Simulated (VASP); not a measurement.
# Cu (Fm-3m) in VASP: notebook, part 2 of 2

VASP 6.6.1.

## Step 3: Single point, r2SCAN

This run uses another cell than the first one, of 11.54 Å³/atom.

POSCAR reads:

```
Cu
1.0
    0.0000000000      1.7933941014      1.7933941014
    1.7933941014      0.0000000000      1.7933941014
    1.7933941014      1.7933941014      0.0000000000
Cu
1
Direct
    0.0000000000      0.0000000000      0.0000000000
```

INCAR.step1 reads:

```
SYSTEM = Cu
PREC = Accurate ; ENCUT = 660
ISMEAR = -1 ; SIGMA = 0.05
LREAL = .False. ; LASPH = .True.
NELM = 120 ; NBANDS = 12
GGA = PE ; ALGO = Normal
EDIFF = 1E-5 ; LWAVE = .True.
LCHARG = .False. ; GGA_COMPAT = .False.
```

INCAR.step2 reads:

```
SYSTEM = Cu
PREC = Accurate ; ENCUT = 660
EDIFF = 1E-6 ; ISMEAR = -1
SIGMA = 0.05 ; LREAL = .False.
LASPH = .True. ; NELM = 120
ALGO = Normal ; ISIF = 2
LWAVE = .False. ; LCHARG = .False.
METAGGA = R2SCAN ; LMIXTAU = .True.
NBANDS = 12 ; ISTART = 1
GGA_COMPAT = .False.
```

KPOINTS reads:

```
regular mesh
0
Gamma
  8 8 8
  0 0 0
```

Potentials or basis: VASP PAW PBE potentials, release 64 (Cu).

Started as:

```
> cat potpaw_PBE.64/Cu/POTCAR > POTCAR
> cp INCAR.step1 INCAR
> mpirun -np 1 vasp_std > vasp.out
> cp INCAR.step2 INCAR
> mpirun -np 1 vasp_std > vasp.out
```

OUTCAR:

```text
SYSTEM = Cu
   PREC = Accurate
   ENCUT = 660
   EDIFF = 1E-6
   ISMEAR = -1
   LREAL = .False.
   LASPH = .True.
   NELM = 120
   ISIF = 2
   METAGGA = R2SCAN
   ISTART = 1

 ion  position               nearest neighbor table
   1  0.000  0.000  0.000-

  LATTYP: Found a face centered cubic cell.
 ALAT       =     3.5867882028

  Lattice vectors:

 A1 = (   0.0000000000,   1.7933941014,   1.7933941014)
 A2 = (   1.7933941014,   0.0000000000,   1.7933941014)
 A3 = (   1.7933941014,   1.7933941014,   0.0000000000)

Analysis of symmetry for initial positions (statically):
=====================================================================
 Subroutine PRICEL returns:
 Original cell was already a primitive cell.

 Routine SETGRP: Setting up the symmetry group for a
 face centered cubic supercell.

 Subroutine GETGRP returns: Found 48 space group operations
 (whereof 48 operations were pure point group operations)
 out of a pool of 48 trial point group operations.

The static configuration has the point symmetry O_h .

Analysis of symmetry for dynamics (positions and initial velocities):
=====================================================================
 Subroutine PRICEL returns:
 Original cell was already a primitive cell.

 Routine SETGRP: Setting up the symmetry group for a
 face centered cubic supercell.

 Subroutine GETGRP returns: Found 48 space group operations
 (whereof 48 operations were pure point group operations)
 out of a pool of 48 trial point group operations.

The dynamic configuration has the point symmetry O_h .

 Subroutine INISYM returns: Found 48 space group operations
 (whereof 48 operations are pure point group operations),
 and found     1 'primitive' translations

----------------------------------------------------------------------------------------

                                     Primitive cell

  volume of cell :      11.5361

  direct lattice vectors                    reciprocal lattice vectors
     0.000000000  1.793394101  1.793394101    -0.278800962  0.278800962  0.278800962
     1.793394101  0.000000000  1.793394101     0.278800962 -0.278800962  0.278800962
     1.793394101  1.793394101  0.000000000     0.278800962  0.278800962 -0.278800962

  length of vectors
     2.536242261  2.536242261  2.536242261     0.482897431  0.482897431  0.482897431

  position of ions in fractional coordinates (direct lattice)
     0.000000000  0.000000000  0.000000000

  ion indices of the primitive-cell ions
   primitive index   ion index
                 1           1

----------------------------------------------------------------------------------------

 KPOINTS: regular mesh

Automatic generation of k-mesh.
 Grid dimensions read from file:
 generate k-points for:    8    8    8

 Generating k-lattice:

  Cartesian coordinates                     Fractional coordinates (reciprocal lattice)
    -0.034850120  0.034850120  0.034850120     0.125000000  0.000000000  0.000000000
     0.034850120 -0.034850120  0.034850120     0.000000000  0.125000000  0.000000000
     0.034850120  0.034850120 -0.034850120     0.000000000  0.000000000  0.125000000

  Length of vectors
     0.060362179  0.060362179  0.060362179

  Shift w.r.t. Gamma in fractional coordinates (k-lattice)
     0.000000000  0.000000000  0.000000000

 Subroutine IBZKPT returns following result:
 ===========================================

 Found     29 irreducible k-points:

 Following reciprocal coordinates:
            Coordinates               Weight
  0.000000  0.000000  0.000000      1.000000
  0.125000  0.000000  0.000000      8.000000
  0.250000  0.000000  0.000000      8.000000
  0.375000  0.000000  0.000000      8.000000
  0.500000  0.000000  0.000000      4.000000
  0.125000  0.125000  0.000000      6.000000
[... 16 lines left out ...]
  0.500000  0.250000  0.125000     48.000000
 -0.375000  0.250000  0.125000     24.000000
 [... further k-points ...]
   k-points           NKPTS =     29   k-points in BZ     NKDIM =     29   number of bands    NBANDS=     12
   number of dos      NEDOS =    301   number of ions     NIONS =      1
   total plane-waves  NPLWV =  13824
   dimension x,y,z NGX =    24 NGY =   24 NGZ =   24
   dimension x,y,z NGXF=    48 NGYF=   48 NGZF=   48
   ions per type =               1
   NGX,Y,Z   is equivalent  to a cutoff of  15.73, 15.73, 15.73 a.u.
   NGXF,Y,Z  is equivalent  to a cutoff of  31.46, 31.46, 31.46 a.u.
 SYSTEM =  Cu
   PREC   = accura    normal or accurate (medium, high low for compatibility)
   ISTART =      1    job   : 0-new  1-cont  2-samecut
   ICHARG =      0    charge: 1-file 2-atom 10-const
   ISPIN  =      1    spin polarized calculation?
   LNONCOLLINEAR =      F non collinear calculations
   LSORBIT =      F    spin-orbit coupling
   LASPH  =      T    aspherical Exc in radial PAW
   ENCUT  =  660.0 eV  48.51 Ry    6.96 a.u.   5.31  5.31  5.31*2*pi/ulx,y,z
   NELM   =    120;   NELMIN=  2; NELMDL=  0     # of ELM steps
   EDIFF  = 0.1E-05   stopping-criterion for ELM
   LREAL  =      F    real-space projection
   EDIFFG = 0.1E-04   stopping-criterion for IOM
   NSW    =      0    number of steps for IOM
   IBRION =     -1    ionic relax: 0-MD 1-quasi-New 2-CG
   NFREE  =      0    steps in history (QN), initial steepest desc. (CG)
   ISIF   =      2    stress and relaxation
   ISYM   =      2    0-nonsym 1-usesym 2-fastsym
   POTIM  = 0.5000    time-step for ionic-motion
   TEBEG  =    0.0;   TEEND  =   0.0 temperature during run
   PSTRESS=    0.0 pullay stress
   NELECT =      11.0000    total number of electrons
   NUPDOWN=      -1.0000    fix difference up-down
   EMIN   =  10.00;   EMAX   =-10.00  energy-range for DOS
   EFERMI =   0.00;   METHOD = LEGACY
   ISMEAR =    -1;   SIGMA  =   0.05  broadening in eV -4-tet -1-fermi 0-gaus
   EFERMI_NEDOS =   21; number of points for ismear=-14 and -15
   IALGO  =     38    algorithm
   IMIX   =      4    mixing-type and parameters
     AMIX     =   0.40;   BMIX     =  1.00
     AMIX_MAG =   1.60;   BMIX_MAG =  1.00
  volume/ion in A,a.u.               =      11.54        77.85
  Fermi-wavevector in a.u.,A,eV,Ry     =   1.611338  3.044987 35.326306  2.596410
  Thomas-Fermi vector in A             =   2.706744
   LORBIT       =      0    0 simple, 1 ext, 2 COOP (PROOUT), +10 PAW based schemes
   METAGGA = R2SCAN    functional components
   LHFCALC =     F    Hartree Fock is set to
   AEXX    =    0.0000 exact exchange contribution
   IVDW    =     0    specifies the selected vdW correction
   LEPSILON=     F    determine dielectric tensor
   LRPA    =     F    only Hartree local field effects (RPA)
 non-spin polarized calculation
  energy-cutoff  :      660.00
  volume of cell :       11.54
 maximum number of plane-waves:       459
 NGX is ok and might be reduce to    24

 number of electron      10.9999997 magnetization

 Free energy of the ion-electron system (eV)
  ---------------------------------------------------
  ext. energy  EPLUGINS =         0.00000000
  ---------------------------------------------------
  free energy    TOTEN  =       -10.79510310 eV

  energy without entropy =      -10.79021062  energy(sigma->0) =      -10.79265686

 E-fermi :   7.6269     XC(G=0): -13.9003

 val. band max:        7.5437912520   @ k =   0.5000   0.2500   0.1250
 cond. band min:       7.8021692514   @ k =   0.5000   0.1250   0.0000
 fundamental gap:      0.2583779994
 Fermi energy:         7.6268978333

 k-point     1 :       0.0000    0.0000    0.0000
  band No.  band energies     occupation
      1      -2.1625      2.00000
      2       4.4908      2.00000
      3       4.4908      2.00000
      4       4.4908      2.00000
      5       5.3382      2.00000
      6       5.3382      2.00000
      7      31.2695      0.00000
      8      34.4874      0.00000
      9      34.4874      0.00000
     10      34.4874      0.00000
     11      36.8982      0.00000
     12      36.8982      0.00000

 k-point     2 :       0.1250    0.0000    0.0000
  band No.  band energies     occupation
      1      -1.5676      2.00000
      2       4.3717      2.00000
      3       4.5888      2.00000
      4       4.5888      2.00000
      5       5.3076      2.00000
      6       5.3076      2.00000
      7      27.5318      0.00000
      8      32.0752      0.00000
      9      33.1790      0.00000
     10      33.1790      0.00000
     11      38.9062      0.00000
     12      38.9137      0.00000
[... 316 lines left out ...]
 k-point    24 :      -0.3750    0.2500    0.1250
  band No.  band energies     occupation
      1       3.1245      2.00000
      2       3.8288      2.00000
      3       4.4026      2.00000
      4       4.9440      2.00000
      5       5.8922      2.00000
      6       9.8864      0.00000
      7      12.3142      0.00000
      8      22.6238      0.00000
      9      23.2601      0.00000
     10      32.6337      0.00000
     11      36.4518      0.00000
     12      44.3102      0.00000

 [... further k-points ...]
[... 5 lines left out ...]
  --------------------------------------------------------------------------------------
  -------------------------------------------------------------------------------------
  Total       -0.0012768     -0.0012768     -0.0012768     -0.0000000      0.0000000      0.0000000
  in kB       -0.1773281     -0.1773281     -0.1773281     -0.0000000      0.0000000      0.0000000
  external PRESSURE =      -0.1773281 kB  Pullay stress =       0.0000000 kB

 VOLUME and BASIS-vectors are now :
 -----------------------------------------------------------------------------
  energy-cutoff  :      660.00
  volume of cell :       11.54
      direct lattice vectors                 reciprocal lattice vectors
     0.000000000  1.793394101  1.793394101    -0.278800962  0.278800962  0.278800962
     1.793394101  0.000000000  1.793394101     0.278800962 -0.278800962  0.278800962
     1.793394101  1.793394101  0.000000000     0.278800962  0.278800962 -0.278800962

 POSITION                                       TOTAL-FORCE (eV/Angst)
 -----------------------------------------------------------------------------------
      0.00000      0.00000      0.00000        -0.000000      0.000000      0.000000
 -----------------------------------------------------------------------------------
    total drift:                               -0.000000     -0.000000     -0.000000

  FREE ENERGIE OF THE ION-ELECTRON SYSTEM (eV)
  ---------------------------------------------------
  free  energy   TOTEN  =       -10.7951031009 eV

  energy  without entropy=      -10.7902106206  energy(sigma->0) =      -10.79265686
```

It took 14 s on 1 thread of Intel Xeon 8481C, shared host; peak memory 0.14 GiB.

What came out:

```
Free energy            : -10.7951 eV
Pressure               : 0.0 GPa
Band gap on the k mesh : zero (an odd number of electrons rules out a gap without spin polarisation)
```

Levels at points of the mesh, in eV from the Fermi level:
```csv
k point,band 3,band 4,band 5,band 6,band 7,band 8,band 9,band 10
"(0.00, 0.00, 0.00)",-3.14,-3.14,-2.29,-2.29,23.64,26.86,26.86,26.86
"(0.50, 0.00, 0.00)",-3.18,-1.68,-1.68,-1.05,4.16,22.14,23.59,23.59
"(0.50, 0.50, 0.00)",-1.71,-1.52,-1.52,1.64,7.67,14.02,14.02,18.44
```

Caveat: the k points lie up to 0.38 Å⁻¹ apart, too coarse for converged energies and pressures of a metal; the PAW data sets were made with another functional, which shifts forces and pressure a little.

## Step 4: Single point, r2SCAN

This run uses another cell than the first one, of 11.51 Å³/atom.

POSCAR reads:

```
Cu
1.0
    0.0000000000      1.7921145907      1.7921145907
    1.7921145907      0.0000000000      1.7921145907
    1.7921145907      1.7921145907      0.0000000000
Cu
1
Direct
    0.0000000000      0.0000000000      0.0000000000
```

INCAR.step1 reads:

```
SYSTEM = Cu
  PREC = Accurate
  ENCUT = 660
  ISMEAR = -1
  SIGMA = 0.05
  LREAL = .False.
  LASPH = .True.
  NELM = 120
  NBANDS = 12
  GGA = PE
  ALGO = Normal
  EDIFF = 1E-5
  LWAVE = .True.
  LCHARG = .False.
  GGA_COMPAT = .False.
```

INCAR.step2 reads:

```
SYSTEM = Cu
  PREC = Accurate
  ENCUT = 660
  EDIFF = 1E-6
  ISMEAR = -1
  SIGMA = 0.05
  LREAL = .False.
  LASPH = .True.
  NELM = 120
  ALGO = Normal
  ISIF = 2
  LWAVE = .False.
  LCHARG = .True.
  METAGGA = R2SCAN
  LMIXTAU = .True.
  LELF = .True.
  LVHAR = .True.
  NBANDS = 12
  ISTART = 1
  GGA_COMPAT = .False.
```

KPOINTS is that of step 3.

Started as:

```
> cat potpaw_PBE.64/Cu/POTCAR > POTCAR
> cp INCAR.step1 INCAR
> mpirun -np 1 vasp_std > vasp.out
> cp INCAR.step2 INCAR
> mpirun -np 1 vasp_std > vasp.out
```

Wall time 24 s (1 thread of Intel Xeon 8481C, shared host); peak memory 0.14 GiB.

Results (log left out):

```yaml
Free_energy: -10.7950 eV
Pressure: 0.3 GPa
Band_gap_on_the_k_mesh: zero (an odd number of electrons rules out a gap without spin polarisation)
```

Levels at points of the mesh, in eV from the Fermi level:
| k point | band 3 | band 4 | band 5 | band 6 | band 7 | band 8 | band 9 | band 10 |
| --- | --- | --- | --- | --- | --- | --- | --- | --- |
| (0.00, 0.00, 0.00) | -3.14 | -3.14 | -2.29 | -2.29 | 23.66 | 26.89 | 26.89 | 26.89 |
| (0.50, 0.00, 0.00) | -3.19 | -1.68 | -1.68 | -1.06 | 4.18 | 22.15 | 23.62 | 23.62 |
| (0.50, 0.50, 0.00) | -1.72 | -1.52 | -1.52 | 1.64 | 7.68 | 14.03 | 14.03 | 18.46 |

Caveat: the k points lie up to 0.38 Å⁻¹ apart, too coarse for converged energies and pressures of a metal; the PAW data sets were made with another functional, which shifts forces and pressure a little.

## Step 5: Single point, r2SCAN

This run uses another cell than the first one, of 11.43 Å³/atom.

POSCAR reads:

```
Cu
1.0
    0.0000000000      1.7877263868      1.7877263868
    1.7877263868      0.0000000000      1.7877263868
    1.7877263868      1.7877263868      0.0000000000
Cu
1
Direct
    0.0000000000      0.0000000000      0.0000000000
```

INCAR.step1 reads:

```
PREC     = Accurate       # precision mode
ENCUT    = 660            # plane-wave cutoff, eV
ISMEAR   = -1             # smearing method
SIGMA    = 0.05           # smearing width, eV
LREAL    = F              # projectors in reciprocal space
LASPH    = T              # aspherical terms in the spheres
NELM     = 120            # most SCF steps
NBANDS   = 12             # bands
GGA      = PE             # functional
ALGO     = Normal         # electronic algorithm
EDIFF    = 1E-5           # SCF threshold, eV
LWAVE    = T              # write WAVECAR
LCHARG   = F              # write CHGCAR
GGA_COMPAT= F
```

INCAR.step2 reads:

```
PREC     = Accurate       # precision mode
ENCUT    = 660            # plane-wave cutoff, eV
EDIFF    = 1E-6           # SCF threshold, eV
ISMEAR   = -1             # smearing method
SIGMA    = 0.05           # smearing width, eV
LREAL    = F              # projectors in reciprocal space
LASPH    = T              # aspherical terms in the spheres
NELM     = 120            # most SCF steps
ALGO     = Normal         # electronic algorithm
ISIF     = 2              # what is computed and relaxed
LWAVE    = F              # write WAVECAR
LCHARG   = T              # write CHGCAR
METAGGA  = R2SCAN         # meta-GGA
LMIXTAU  = T            
LELF     = T              # ELF
LVHAR    = T            
NBANDS   = 12             # bands
ISTART   = 1            
GGA_COMPAT= F
```

KPOINTS reads:

```
Automatic mesh
0
Gamma
  8 8 8
```

Started as:

```
> cat potpaw_PBE.64/Cu/POTCAR > POTCAR
> cp INCAR.step1 INCAR
> mpirun -np 1 vasp_std > vasp.out
> cp INCAR.step2 INCAR
> mpirun -np 1 vasp_std > vasp.out
```

Wall time 21 s (1 thread of Intel Xeon 8481C, shared host); peak memory 0.14 GiB.

Results (log left out):

```yaml
Free_energy: -10.7944 eV
Pressure: 1.5 GPa
Band_gap_on_the_k_mesh: zero (an odd number of electrons rules out a gap without spin polarisation)
```

Levels at points of the mesh, in eV from the Fermi level:
```csv
k point,band 3,band 4,band 5,band 6,band 7,band 8,band 9,band 10
"(0.00, 0.00, 0.00)",-3.17,-3.17,-2.31,-2.31,23.72,27.01,27.01,27.01
"(0.50, 0.00, 0.00)",-3.22,-1.69,-1.69,-1.08,4.21,22.21,23.74,23.74
"(0.50, 0.50, 0.00)",-1.73,-1.53,-1.53,1.63,7.73,14.09,14.09,18.54
```

Caveat: the k points lie up to 0.38 Å⁻¹ apart, too coarse for converged energies and pressures of a metal; the PAW data sets were made with another functional, which shifts forces and pressure a little.

## Step 6: Single point, r2SCAN

This run uses another cell than the first one, of 11.37 Å³/atom.

POSCAR reads:

```
Cu
1.0
    0.0000000000      1.7846734884      1.7846734884
    1.7846734884      0.0000000000      1.7846734884
    1.7846734884      1.7846734884      0.0000000000
Cu
1
Direct
    0.0000000000      0.0000000000      0.0000000000
```

INCAR.step1 is that of step 5.

INCAR.step2, as its differences from that of step 5:

```diff
@@ -11,7 +11,5 @@
 LWAVE    = F              # write WAVECAR
-LCHARG   = T              # write CHGCAR
+LCHARG   = F              # write CHGCAR
 METAGGA  = R2SCAN         # meta-GGA
 LMIXTAU  = T            
-LELF     = T              # ELF
-LVHAR    = T            
 NBANDS   = 12             # bands
```

KPOINTS is that of step 5.

Potentials or basis: VASP PAW PBE potentials, release 64 (Cu).

Started as:

```
> cat potpaw_PBE.64/Cu/POTCAR > POTCAR
> cp INCAR.step1 INCAR
> mpirun -np 1 vasp_std > vasp.out
> cp INCAR.step2 INCAR
> mpirun -np 1 vasp_std > vasp.out
```

Run time: 18 s. Hardware: 1 thread of Intel Xeon 8481C, shared host; peak memory 0.14 GiB.

The run converged. Its results:

```yaml
Free_energy: -10.7936 eV
Pressure: 2.4 GPa
Band_gap_on_the_k_mesh: zero (an odd number of electrons rules out a gap without spin polarisation)
```

Levels at points of the mesh, in eV from the Fermi level:
| k point | band 2 | band 3 | band 4 | band 5 | band 6 | band 7 | band 8 | band 9 | band 10 | band 11 |
| --- | --- | --- | --- | --- | --- | --- | --- | --- | --- | --- |
| (0.00, 0.00, 0.00) | -3.19 | -3.19 | -3.19 | -2.32 | -2.32 | 23.76 | 27.10 | 27.10 | 27.10 | 29.52 |
| (0.50, 0.00, 0.00) | -3.24 | -3.24 | -1.70 | -1.70 | -1.10 | 4.24 | 22.24 | 23.82 | 23.82 | 26.69 |
| (0.50, 0.50, 0.00) | -4.72 | -1.73 | -1.54 | -1.54 | 1.62 | 7.77 | 14.13 | 14.13 | 18.59 | 21.87 |

Caveat: the k points lie up to 0.38 Å⁻¹ apart, too coarse for converged energies and pressures of a metal; the PAW data sets were made with another functional, which shifts forces and pressure a little.

## Step 7: Overview

```tsv
cell	gap on the mesh (eV)	pressure (GPa)
a = 2.556 Å, angles 60.0°, 1 atom	none	-3.5
a = 2.536 Å, angles 60.0°, 1 atom	none	0.0
a = 2.534 Å, angles 60.0°, 1 atom	none	0.3
a = 2.528 Å, angles 60.0°, 1 atom	none	1.5
a = 2.524 Å, angles 60.0°, 1 atom	none	2.4
```

Alike in all rows: task single point; level r2SCAN; potentials or basis VASP PAW PBE potentials, release 64 (Cu); no spin polarisation; k mesh 8 × 8 × 8; cutoff (eV) 660; smearing fermi-dirac 0.05 eV.

Caveats: all runs use coarse meshes; the PAW data sets were made with another functional, which shifts forces and pressure a little.

Absolute energies hang on the potentials; compare differences alone.

The gap in the log of VASP goes by the Fermi energy; the results here count the filled bands.